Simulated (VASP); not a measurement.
# Co (P6_3/mmc) in VASP: a series of runs

The runs below take Co through density of states, electric field gradients, with PBE.

All numbers are computed with VASP 6.6.1; they aren't measurements. Logs are shortened: lines on timing, memory, paths and dates and some standing lists are left out, and cuts for length are marked.

## 1. The cell of the first run

The structure is hexagonal, space group P6_3/mmc (No. 194). The conventional cell has a = 2.495 Å, b = 2.495 Å, c = 4.032 Å, α = 90.00°, β = 90.00°, γ = 120.00°. Within 3.3 Å of Co (site symmetry -6m2) lie 12 Co at 2.48 to 2.50 Å.

## 2. Density of states, PBE

File POSCAR:

```
Co
1.0
    2.4953926951      0.0000000000      0.0000000000
   -1.2476963476      2.1610734664      0.0000000000
    0.0000000000      0.0000000000      4.0317541369
Co
2
Direct
    0.3333333333      0.6666666667      0.2500000000
    0.6666666667      0.3333333333      0.7500000000
```

File INCAR.step1:

```
SYSTEM = Co
ALGO = Normal
EDIFF = 1E-6
ENCUT = 520
GGA = PE
ISIF = 2
ISMEAR = -1
LASPH = .True.
LCHARG = .True.
LMAXMIX = 4
LREAL = .False.
LWAVE = .False.
NBANDS = 16
NELM = 80
PREC = Accurate
SIGMA = 0.05
```

File KPOINTS.step1:

```
k-points
0
Gamma
  17 17 9
  0 0 0
```

File INCAR.step2:

```
SYSTEM = Co
ALGO = Normal
EDIFF = 1E-6
ENCUT = 520
GGA = PE
ICHARG = 11
ISIF = 2
ISMEAR = -5
LASPH = .True.
LCHARG = .False.
LMAXMIX = 4
LORBIT = 10
LREAL = .False.
LWAVE = .False.
NEDOS = 1001
NELM = 80
PREC = Accurate
SIGMA = 0.05
```

File KPOINTS.step2:

```
k-points
0
Gamma
  26 26 14
  0 0 0
```

Potentials or basis: VASP PAW PBE potentials, release 64 (Co).

Launch:

```sh
$ cat potpaw_PBE.64/Co/POTCAR > POTCAR
$ cp INCAR.step1 INCAR
$ cp KPOINTS.step1 KPOINTS
$ mpirun -np 1 vasp_std > vasp.out
$ cp INCAR.step2 INCAR
$ cp KPOINTS.step2 KPOINTS
$ mpirun -np 1 vasp_std > vasp.out
```

OUTCAR:

```text
SYSTEM = Co
   EDIFF = 1E-6
   ENCUT = 520
   GGA = PE
   ICHARG = 11
   ISIF = 2
   ISMEAR = -5
   LASPH = .True.
   LORBIT = 10
   LREAL = .False.
   NELM = 80
   PREC = Accurate

 ion  position               nearest neighbor table
   1  0.333  0.667  0.250-   2 2.48   2 2.48   2 2.48   2 2.48   2 2.48   2 2.48
   2  0.667  0.333  0.750-   1 2.48   1 2.48   1 2.48   1 2.48   1 2.48   1 2.48

  LATTYP: Found a hexagonal cell.
 ALAT       =     2.4953926951
 C/A-ratio  =     1.6156792255

  Lattice vectors:

 A1 = (   2.4953926951,   0.0000000000,   0.0000000000)
 A2 = (  -1.2476963476,   2.1610734664,   0.0000000000)
 A3 = (   0.0000000000,   0.0000000000,   4.0317541369)

Analysis of symmetry for initial positions (statically):
=====================================================================
 Subroutine PRICEL returns:
 Original cell was already a primitive cell.

 Routine SETGRP: Setting up the symmetry group for a
 hexagonal supercell.

 Subroutine GETGRP returns: Found 24 space group operations
 (whereof 12 operations were pure point group operations)
 out of a pool of 24 trial point group operations.

The static configuration has the point symmetry D_3d.
 The point group associated with its full space group is D_6h.

Analysis of symmetry for dynamics (positions and initial velocities):
=====================================================================
 Subroutine PRICEL returns:
 Original cell was already a primitive cell.

 Routine SETGRP: Setting up the symmetry group for a
 hexagonal supercell.

 Subroutine GETGRP returns: Found 24 space group operations
 (whereof 12 operations were pure point group operations)
 out of a pool of 24 trial point group operations.

The dynamic configuration has the point symmetry D_3d.
 The point group associated with its full space group is D_6h.

 Subroutine INISYM returns: Found 24 space group operations
 (whereof 12 operations are pure point group operations),
 and found     1 'primitive' translations

----------------------------------------------------------------------------------------

                                     Primitive cell

  volume of cell :      21.7421

  direct lattice vectors                    reciprocal lattice vectors
     2.495392695  0.000000000  0.000000000     0.400738530  0.231366498  0.000000000
    -1.247696348  2.161073466  0.000000000     0.000000000  0.462732996  0.000000000
     0.000000000  0.000000000  4.031754137     0.000000000  0.000000000  0.248030997

  length of vectors
     2.495392695  2.495392695  4.031754137     0.462732996  0.462732996  0.248030997

[... 103 lines left out ...]
  volume/ion in A,a.u.               =      10.87        73.36
  Fermi-wavevector in a.u.,A,eV,Ry     =   1.537204  2.904894 32.150515  2.362996
  Thomas-Fermi vector in A             =   2.643746
   LORBIT       =     10    0 simple, 1 ext, 2 COOP (PROOUT), +10 PAW based schemes
   GGA     = PE    functional components
   LHFCALC =     F    Hartree Fock is set to
   AEXX    =    0.0000 exact exchange contribution
   IVDW    =     0    specifies the selected vdW correction
   LEPSILON=     F    determine dielectric tensor
   LRPA    =     F    only Hartree local field effects (RPA)
 non-spin polarized calculation
 Fermi weights with tetrahedron method with Bloechl corrections
  energy-cutoff  :      520.00
  volume of cell :       21.74
 maximum number of plane-waves:       602
 NGX is ok and might be reduce to    20

 number of electron      17.9999996 magnetization

 Free energy of the ion-electron system (eV)
  ---------------------------------------------------
  ext. energy  EPLUGINS =         0.00000000
  ---------------------------------------------------
  free energy    TOTEN  =       -13.59163428 eV

  energy without entropy =      -13.59163428  energy(sigma->0) =      -13.59163428

 E-fermi :  10.1363     XC(G=0): -13.4093

 val. band max:       10.2461011391   @ k =   0.4231   0.0000   0.3571
 cond. band min:      10.0944321332   @ k =   0.0769   0.0769   0.5000
 fundamental gap:     -0.1516690059
 Fermi energy:        10.1363376337

 k-point     1 :       0.0000    0.0000    0.0000
  band No.  band energies     occupation
      1       1.3185      2.00000
      2       5.5377      2.00000
      3       8.3383      2.00000
      4       8.3764      2.00000
      5       8.3764      2.00000
      6       8.7106      2.00000
      7       8.7106      2.00000
      8       9.0689      2.00000
      9       9.0689      2.00000
     10      10.1175      2.00000
     11      10.2177      0.00000
     12      10.2177      0.00000
     13      16.9967      0.00000
[... 354 lines left out ...]
  band No.  band energies     occupation
      1       5.4656      2.00000
      2       6.2441      2.00000
      3       6.4688      2.00000
      4       7.7598      2.00000
      5       8.2448      2.00000
      6       8.4547      2.00000
      7       8.6396      2.00000
      8      10.1818      0.47988
      9      10.2557     -0.05099
     10      10.4393      0.00000
     11      10.8702      0.00000
     12      15.9698      0.00000
     13      18.5357      0.00000

 [... further k-points ...]

------------------------ aborting loop because EDIFF is reached ----------------------------------------

  FORCE on cell =-STRESS in cart. coord.  units (eV):
  Direction    XX          YY          ZZ          XY          YZ          ZX
  --------------------------------------------------------------------------------------
  -------------------------------------------------------------------------------------
  Total       -1.7635712     -1.7635712     -1.8534978      0.0000000     -0.0000000     -0.0000000
  in kB     -129.9574262   -129.9574262   -136.5841156      0.0000000     -0.0000000     -0.0000000
  external PRESSURE =    -132.1663227 kB  Pullay stress =       0.0000000 kB

 VOLUME and BASIS-vectors are now :
 -----------------------------------------------------------------------------
  energy-cutoff  :      520.00
  volume of cell :       21.74
      direct lattice vectors                 reciprocal lattice vectors
     2.495392695  0.000000000  0.000000000     0.400738530  0.231366498  0.000000000
    -1.247696348  2.161073466  0.000000000     0.000000000  0.462732996  0.000000000
     0.000000000  0.000000000  4.031754137     0.000000000  0.000000000  0.248030997

 POSITION                                       TOTAL-FORCE (eV/Angst)
 -----------------------------------------------------------------------------------
     -0.00000      1.44072      1.00794        -0.000000     -0.000000      0.000000
      1.24770      0.72036      3.02382         0.000000      0.000000      0.000000
 -----------------------------------------------------------------------------------
    total drift:                               -0.000000      0.000000     -0.000000

  FREE ENERGIE OF THE ION-ELECTRON SYSTEM (eV)
  ---------------------------------------------------
  free  energy   TOTEN  =       -13.5916342791 eV

  energy  without entropy=      -13.5916342791  energy(sigma->0) =      -13.59163428

 total charge

# of ion       s       p       d       tot
------------------------------------------
    1        0.480   0.512   7.277   8.268
    2        0.480   0.512   7.277   8.268
--------------------------------------------------
tot          0.960   1.023  14.553  16.536
```

OUTCAR.step1:

```text
SYSTEM = Co
   EDIFF = 1E-6
   ENCUT = 520
   GGA = PE
   ISIF = 2
   ISMEAR = -1
   LASPH = .True.
[... 680 lines left out ...]
     -0.00000      1.44072      1.00794        -0.000000      0.000000      0.000000
      1.24770      0.72036      3.02382         0.000000     -0.000000      0.000000
 -----------------------------------------------------------------------------------
    total drift:                               -0.000000      0.000000     -0.000000

  FREE ENERGIE OF THE ION-ELECTRON SYSTEM (eV)
  ---------------------------------------------------
  free  energy   TOTEN  =       -13.6159804276 eV

  energy  without entropy=      -13.5650047174  energy(sigma->0) =      -13.59049257
```

OSZICAR.step1:

```text
N       E                     dE             d eps       ncg     rms          rms(c)
DAV:   1     0.760378019624E+02    0.76038E+02   -0.85412E+03  5416   0.153E+03
DAV:   2    -0.139403379490E+02   -0.89978E+02   -0.82706E+02  5304   0.239E+02
DAV:   3    -0.161953863888E+02   -0.22550E+01   -0.21958E+01  6520   0.519E+01
DAV:   4    -0.162306198667E+02   -0.35233E-01   -0.35223E-01  7520   0.504E+00
DAV:   5    -0.162309152498E+02   -0.29538E-03   -0.29538E-03  6536   0.436E-01    0.142E+01
DAV:   6    -0.141475092535E+02    0.20834E+01   -0.12259E+01  5656   0.740E+01    0.566E+00
DAV:   7    -0.136540423564E+02    0.49347E+00   -0.19105E+00  5968   0.273E+01    0.167E+00
DAV:   8    -0.136222333113E+02    0.31809E-01   -0.19130E-02  8544   0.230E+00    0.583E-01
DAV:   9    -0.136159580047E+02    0.62753E-02   -0.13234E-03  8016   0.482E-01    0.750E-02
DAV:  10    -0.136159780863E+02   -0.20082E-04   -0.85920E-05  6048   0.119E-01    0.392E-02
DAV:  11    -0.136159792922E+02   -0.12059E-05   -0.25936E-06  6616   0.281E-02    0.589E-03
DAV:  12    -0.136159803729E+02   -0.10807E-05   -0.80370E-07  3672   0.127E-02    0.183E-03
DAV:  13    -0.136159804276E+02   -0.54632E-07   -0.15765E-07  3032   0.448E-03
   1 F= -.13615980E+02 E0= -.13590493E+02  d E =-.509757E-01
```

Wall time 75 s (1 thread of Intel Xeon Platinum 8488C (Sapphire Rapids), shared host); peak memory 0.26 GiB.

Results:

```yaml
Valence_electrons_inside_the_program's_atomic_spheres: Co 8.27
```

Caveat: the run has no spin polarisation; tetrahedron occupations give inexact forces and stress in metals.

## 3. Electric field gradients, PBE, collinear spin, ferromagnetic start (volume scaled by 0.97)

File INCAR:

```
SYSTEM = Co
  ALGO = Normal
  EDIFF = 1E-8
  ENCUT = 520
  GGA = PE
  ISIF = 2
  ISMEAR = -1
  ISPIN = 2
  LASPH = .True.
  LCHARG = .False.
  LEFG = .True.
  LMAXMIX = 4
  LORBIT = 11
  LREAL = .False.
  LWAVE = .False.
  MAGMOM = 2 2
  NBANDS = 20
  NELM = 150
  PREC = Accurate
  SIGMA = 0.05
```

File KPOINTS:

```
k-points
0
Gamma
  17 17 9
  0 0 0
```

File POSCAR:

```
Co
1.0
    2.4701849884      0.0000000000      0.0000000000
   -1.2350924942      2.1392429520      0.0000000000
    0.0000000000      0.0000000000      3.9910265710
Co
2
Direct
    0.3333333333      0.6666666667      0.2500000000
    0.6666666667      0.3333333333      0.7500000000
```

Potentials or basis: VASP PAW PBE potentials, release 64 (Co).

Launch:

```sh
$ cat potpaw_PBE.64/Co/POTCAR > POTCAR
$ mpirun -np 1 vasp_std > vasp.out
```

OUTCAR:

```text
SYSTEM = Co
   EDIFF = 1E-8
   ENCUT = 520
   GGA = PE
   ISIF = 2
   ISMEAR = -1
   ISPIN = 2
   LASPH = .True.
   LORBIT = 11
   LREAL = .False.
   NELM = 150
   PREC = Accurate

 ion  position               nearest neighbor table
   1  0.333  0.667  0.250-   2 2.45   2 2.45   2 2.45   2 2.45   2 2.45   2 2.45
   2  0.667  0.333  0.750-   1 2.45   1 2.45   1 2.45   1 2.45   1 2.45   1 2.45

  LATTYP: Found a hexagonal cell.
 ALAT       =     2.4701849884
 C/A-ratio  =     1.6156792264

  Lattice vectors:

 A1 = (   2.4701849884,   0.0000000000,   0.0000000000)
 A2 = (  -1.2350924942,   2.1392429520,   0.0000000000)
 A3 = (   0.0000000000,   0.0000000000,   3.9910265710)

Analysis of symmetry for initial positions (statically):
=====================================================================
 Subroutine PRICEL returns:
 Original cell was already a primitive cell.

 Routine SETGRP: Setting up the symmetry group for a
 hexagonal supercell.

 Subroutine GETGRP returns: Found 24 space group operations
 (whereof 12 operations were pure point group operations)
 out of a pool of 24 trial point group operations.

The static configuration has the point symmetry D_3d.
 The point group associated with its full space group is D_6h.

Analysis of symmetry for dynamics (positions and initial velocities):
=====================================================================
 Subroutine PRICEL returns:
 Original cell was already a primitive cell.

 Routine SETGRP: Setting up the symmetry group for a
 hexagonal supercell.

 Subroutine GETGRP returns: Found 24 space group operations
 (whereof 12 operations were pure point group operations)
 out of a pool of 24 trial point group operations.

The dynamic configuration has the point symmetry D_3d.
 The point group associated with its full space group is D_6h.

Analysis of structural, dynamic, and magnetic symmetry:
[... 1284 lines left out ...]
  Total        0.8068845      0.8068845      0.7671026      0.0000000      0.0000000      0.0000000
  in kB       61.2982034     61.2982034     58.2760091      0.0000000      0.0000000      0.0000000
  external PRESSURE =      60.2908053 kB  Pullay stress =       0.0000000 kB

 VOLUME and BASIS-vectors are now :
 -----------------------------------------------------------------------------
  energy-cutoff  :      520.00
  volume of cell :       21.09
      direct lattice vectors                 reciprocal lattice vectors
     2.470184988  0.000000000  0.000000000     0.404827980  0.233727543  0.000000000
    -1.235092494  2.139242952  0.000000000     0.000000000  0.467455087  0.000000000
     0.000000000  0.000000000  3.991026571     0.000000000  0.000000000  0.250562100

 POSITION                                       TOTAL-FORCE (eV/Angst)
 -----------------------------------------------------------------------------------
     -0.00000      1.42616      0.99776         0.000000      0.000000      0.000000
      1.23509      0.71308      2.99327        -0.000000     -0.000000      0.000000
 -----------------------------------------------------------------------------------
    total drift:                                0.000000     -0.000000     -0.000000

  FREE ENERGIE OF THE ION-ELECTRON SYSTEM (eV)
  ---------------------------------------------------
  free  energy   TOTEN  =       -14.0679777379 eV

  energy  without entropy=      -14.0537840854  energy(sigma->0) =      -14.06088091

 Electric field gradients (V/A^2)
---------------------------------------------------------------------
 ion       V_xx      V_yy      V_zz      V_xy      V_xz      V_yz
---------------------------------------------------------------------
   1       1.692     1.693    -3.385     0.001     0.000     0.000
   2       1.692     1.693    -3.385     0.001     0.000     0.000
---------------------------------------------------------------------

 Electric field gradients after diagonalization (V/A^2)
 (convention: |V_zz| > |V_xx| > |V_yy|)
----------------------------------------------------------------------
 ion       V_xx      V_yy      V_zz     asymmetry (V_yy - V_xx)/ V_zz
----------------------------------------------------------------------
   1       1.694     1.691    -3.385       0.001
   2       1.694     1.691    -3.385       0.001
----------------------------------------------------------------------

           NMR quadrupolar parameters

 Cq : quadrupolar parameter    Cq=e*Q*V_zz/h
 eta: asymmetry parameters     (V_yy - V_xx)/ V_zz
 Q  : nuclear electric quadrupole moment in mb (millibarn)
----------------------------------------------------------------------
 ion       Cq(MHz)       eta       Q (mb)
----------------------------------------------------------------------
   1      -0.008       0.001       1.000
   2      -0.008       0.001       1.000
----------------------------------------------------------------------

 total charge

# of ion       s       p       d       tot
------------------------------------------
    1        0.501   0.547   7.283   8.330
    2        0.501   0.547   7.283   8.330
--------------------------------------------------
tot          1.002   1.093  14.565  16.660

 magnetization (x)

# of ion       s       p       d       tot
------------------------------------------
    1       -0.015  -0.054   1.677   1.608
    2       -0.015  -0.054   1.677   1.608
--------------------------------------------------
tot         -0.030  -0.108   3.355   3.217
```

OSZICAR:

```text
N       E                     dE             d eps       ncg     rms          rms(c)
DAV:   1     0.851861048062E+02    0.85186E+02   -0.82444E+03 13948   0.125E+03
DAV:   2    -0.115045690450E+02   -0.96691E+02   -0.86753E+02 13376   0.217E+02
DAV:   3    -0.160405363807E+02   -0.45360E+01   -0.43486E+01 15048   0.566E+01
DAV:   4    -0.161091726727E+02   -0.68636E-01   -0.68585E-01 16120   0.615E+00
DAV:   5    -0.161112609800E+02   -0.20883E-02   -0.20882E-02 15388   0.103E+00    0.153E+01
DAV:   6    -0.144505899014E+02    0.16607E+01   -0.70127E+00 15052   0.547E+01    0.653E+00
DAV:   7    -0.141051430648E+02    0.34545E+00   -0.10444E+00 15780   0.193E+01    0.386E+00
DAV:   8    -0.140830198517E+02    0.22123E-01   -0.15357E-02 17576   0.129E+00    0.183E+00
DAV:   9    -0.140682241126E+02    0.14796E-01   -0.29861E-03 21840   0.985E-01    0.461E-01
DAV:  10    -0.140679980888E+02    0.22602E-03   -0.54708E-04 17284   0.285E-01    0.142E-01
DAV:  11    -0.140679788999E+02    0.19189E-04   -0.77059E-05 20004   0.136E-01    0.261E-02
DAV:  12    -0.140679784863E+02    0.41366E-06   -0.81950E-06 14148   0.266E-02    0.154E-02
DAV:  13    -0.140679781618E+02    0.32445E-06   -0.17993E-06 19848   0.145E-02    0.642E-03
DAV:  14    -0.140679780832E+02    0.78642E-07   -0.30469E-07 14288   0.463E-03    0.243E-03
DAV:  15    -0.140679776771E+02    0.40608E-06   -0.12510E-08 12752   0.181E-03    0.986E-04
DAV:  16    -0.140679776971E+02   -0.20033E-07   -0.44837E-09  7412   0.855E-04    0.428E-04
DAV:  17    -0.140679777310E+02   -0.33818E-07   -0.87382E-10  6908   0.251E-04    0.340E-05
DAV:  18    -0.140679777379E+02   -0.68906E-08   -0.26382E-10  6796   0.149E-04
   1 F= -.14067978E+02 E0= -.14060881E+02  d E =-.141937E-01  mag=     3.1885
```

stdout:

```text
POSCAR found type information on POSCAR Co
 POSCAR found :  1 types and       2 ions
 scaLAPACK will be used
 LDA part: xc-table for (Slater+PW92), standard interpolation
 POSCAR, INCAR and KPOINTS ok, starting setup
 FFT: planning ... GRIDC
 FFT: planning ... GRID_SOFT
 FFT: planning ... GRID
 WAVECAR not read
 entering main loop
ion   1

ion   2
```

Run time: 66 s. Hardware: 1 thread of Intel Xeon 6975P-C (Granite Rapids), shared host; peak memory 0.21 GiB.

Results:

```
Free energy                                           : -14.0680 eV
Pressure                                              : 6.0 GPa
Net moment                                            : 3.19 μB per cell
Site moments                                          : Co +1.61 μB
Valence electrons inside the program's atomic spheres : Co 8.33
```

Levels at points of the mesh, in eV from the Fermi level:
Spin up:
```
           k point  band 9  band 10  band 11  band 12  band 13  band 14
(0.00, 0.00, 0.00)   -1.93    -0.78    -0.78    -0.07     6.64    22.22
```
Spin down:
| k point | band 4 | band 5 | band 6 | band 7 | band 8 | band 9 | band 10 | band 11 |
| --- | --- | --- | --- | --- | --- | --- | --- | --- |
| (0.00, 0.00, 0.00) | -1.00 | -1.00 | -0.61 | -0.61 | -0.18 | -0.18 | -0.12 | 1.09 |

Electric field gradients, principal values (V/Å²):
| atom | least | middle | greatest (by size) |
| --- | --- | --- | --- |
| 1 Co | 1.691 | 1.694 | -3.385 |
| 2 Co | 1.691 | 1.694 | -3.385 |

Caveat: without QUAD_EFG the Cq values of the log hold for a quadrupole moment of 1 mb, not for the nuclei.
